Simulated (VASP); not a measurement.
Crystal: Ba.

```
Ba
1.0
     0.00000    3.23267    3.23267
     3.23267    0.00000    3.23267
     3.23267    3.23267    0.00000
Ba
1
Direct
  0.00000 0.00000 0.00000
```

This isn't the form of Ba at room conditions, which is bcc.

| Item | Value |
| --- | --- |
| Program | VASP 6.6.1 |
| Task | relaxation of cell and atoms |
| Functional | RPBE |
| Potentials or basis | VASP PAW PBE potentials, release 64 (Ba_sv) |
| Cutoff | 600 eV |
| k mesh | 7 × 7 × 7 |
| Occupations | fermi-dirac, width 0.05 eV |
| Spin | no spin polarisation |

At the start: pressure 0.3 GPa; volume 67.56 Å³/atom.

Q: Where does the relaxation end?

A: Over 3 steps the energy falls by 2.6 meV/atom and the volume is 70.43 Å³/atom (+4.2 %); space group Fm-3m (No. 225, to 0.1 Å) before and after.

The path:
| step | energy change (eV) | largest force (eV/Å) | pressure (GPa) | volume (Å³) |
| --- | --- | --- | --- | --- |
| 1 | 0.0000 | 0.0000 | 0.33 | 67.56 |
| 2 | -0.0020 | 0.0000 | 0.15 | 68.92 |
| 3 | -0.0026 | 0.0000 | -0.02 | 70.43 |

Final structure:
```cif
data_structure
_symmetry_space_group_name_H-M 'P 1'
_symmetry_Int_Tables_number 1
_cell_length_a 4.6354
_cell_length_b 4.6354
_cell_length_c 4.6354
_cell_angle_alpha 60.000
_cell_angle_beta 60.000
_cell_angle_gamma 60.000
_cell_volume 70.43
loop_
_atom_site_label
_atom_site_type_symbol
_atom_site_fract_x
_atom_site_fract_y
_atom_site_fract_z
_atom_site_occupancy
Ba1 Ba 0.00000 0.00000 0.00000 1
```

Caveat: the PAW data sets were made with another functional, which shifts forces and pressure a little.

Timing: the RPBE cell relaxation behind this needed 23 s of wall time on one MPI rank of Intel Xeon 6975P-C (Granite Rapids). The command was `mpirun -np 1 vasp_std > vasp.out`. The host was shared with other jobs, which can slow a run.
